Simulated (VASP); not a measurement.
The system is Be3ZnSe4.

```
Be Zn Se
1.0
     5.57518    0.00000    0.00000
     0.00000    5.57518    0.00000
     0.00000    0.00000    5.57518
Be Zn Se
3 1 4
Direct
  0.00000 0.50000 0.50000
  0.50000 0.00000 0.50000
  0.50000 0.50000 0.00000
  0.50000 0.50000 0.50000
  0.00000 0.00000 0.00000
  0.50000 0.00000 0.00000
  0.00000 0.50000 0.00000
  0.00000 0.00000 0.50000
```

The cell was generated, and may not be a known phase.

| Item | Value |
| --- | --- |
| Program | VASP 6.6.1 |
| Task | relaxation of cell and atoms |
| Functional | PBE |
| Potentials or basis | VASP PAW PBE potentials, release 64 (Be, Zn, Se) |
| Cutoff | 600 eV |
| k mesh | 2 × 2 × 2 |
| Occupations | gaussian, width 0.15 eV |
| Spin | no spin polarisation |

At the start: pressure -8.7 GPa; volume 21.66 Å³/atom.

Problem. How do energy, volume and symmetry change on relaxing?

Solution. Over 3 steps the energy falls by 140.4 meV/atom and the volume is 17.57 Å³/atom (-18.9 %); space group Pm-3m (No. 221, to 0.1 Å) before and after.

Step by step:
| step | energy change (eV) | largest force (eV/Å) | pressure (GPa) | volume (Å³) |
| --- | --- | --- | --- | --- |
| 1 | 0.0000 | 0.0000 | -8.72 | 173.29 |
| 2 | -1.0870 | 0.0000 | -2.34 | 145.38 |
| 3 | -1.1233 | 0.0000 | -0.02 | 140.57 |

Final structure:
```xyz
8
Lattice="5.1996 0.0000 0.0000 0.0000 5.1996 0.0000 0.0000 0.0000 5.1996" Properties=species:S:1:pos:R:3 pbc="T T T"
Be    0.0000    2.5998    2.5998
Be    2.5998    0.0000    2.5998
Be    2.5998    2.5998    0.0000
Zn    2.5998    2.5998    2.5998
Se    0.0000    0.0000    0.0000
Se    2.5998    0.0000    0.0000
Se    0.0000    2.5998    0.0000
Se    0.0000    0.0000    2.5998
```

Caveat: the k points lie up to 0.60 Å⁻¹ apart in the final cell, too coarse for converged energies and pressures of a metal; the volume moved by over 15 % at a fixed basis, so the end points are rough.

The PBE cell relaxation behind this (8 atoms in its input) took 1.7 min of wall time on one MPI rank of Intel Xeon 8481C. Command: `mpirun -np 1 vasp_std > vasp.out`. The host was shared with other jobs.
